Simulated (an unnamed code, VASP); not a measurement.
# Two plane-wave programs on InPd

The input INCAR:

```
PREC = Accurate
ENCUT = 520
EDIFF = 1E-6
ISMEAR = 0
SIGMA = 0.15
LREAL = F
LASPH = T
NELM = 100
ALGO = Fast
ISIF = 2
LWAVE = F
LCHARG = T
GGA = PE
LELF = T
LVHAR = T
NBANDS = 18
```

The input KPOINTS:

```
regular mesh
0
Gamma
  14 14 14
```

The input POSCAR:

```
InPd
1.0
    3.3824415010      0.0000000000      0.0000000000
    0.0000000000      3.3824415010      0.0000000000
    0.0000000000      0.0000000000      3.1509077861
In Pd
1 1
Direct
   -0.0269202079      0.0000000000      0.0000000000
    0.5290445821      0.5000000000      0.5000000000
```

Input for the unnamed code:

```yaml
crystal:
  lattice:
    - [3.382441501, 0.0, 0.0]
    - [0.0, 3.382441501, 0.0]
    - [0.0, 0.0, 3.1509077861]
  atoms:
    - { symbol: In, position: [-0.0269202079, 0.0, 0.0] }
    - { symbol: Pd, position: [0.5290445821, 0.5, 0.5] }
basis:
  ecutwfc: 420
kpoints:
  mp_grid: { grid: [14, 14, 14] }
hamiltonian:
  xc: pbe
scf:
  occupations: { method: gaussian, width: 0.15 }
output:
  forces: true
  stress: true
  eigenvalues: true
```

Change from the starting cell: mode 4 frozen in at -0.096 Å, strain +e along z and -e/2 along x and y -0.0467.

Alike in both runs: task single point; functional PBE; k mesh 14 × 14 × 14; occupations gaussian, width 0.15 eV; no spin polarisation.

|  | VASP | unnamed code |
| --- | --- | --- |
| version | VASP 6.6.1 | unnamed code |
| potentials or method | VASP PAW PBE potentials, release 64 (In_d, Pd) | scalar-relativistic, plane waves, PAW |
| plane-wave cutoff (eV) | 520 | 420 |
| valence electrons in the cell | 23 | 31 |

```csv
,VASP,unnamed code,unnamed code less VASP
gap on the k mesh at the Fermi level (eV),none,none,-
pressure (GPa),1.9,1.9,-0.04
"traceless stress, the component that is largest in VASP (GPa)",1.94,1.94,0.000
rms of the force components (eV/Å),0.409,0.403,-0.0053
```

Atom by atom the forces differ by 0.005 eV/Å (rms over components). A gap of «none» marks a metal or a gap that the smearing closes. VASP's potentials hold 23 valence electrons a cell and the unnamed code's 31, so a difference there can come from the potentials and not from the codes.

How long it took:

|  | unnamed code | VASP |
| --- | --- | --- |
| wall time | 15 s | not given |
| run on | 1 thread | 1 core |
| processor | Intel Xeon 6975P-C (Granite Rapids) | Intel Xeon 6975P-C (Granite Rapids) |
| launch command | `dft run input.yaml --threads 1 --pin off --max-ram 2048MiB --backend cpu --events-out ev --progress --plain --runs-dir out` | `mpirun -np 1 vasp_std > vasp.out` |

Each run was timed once on a shared host, so it is rough. A time includes anything else that the run computed. The unnamed code was a development build.
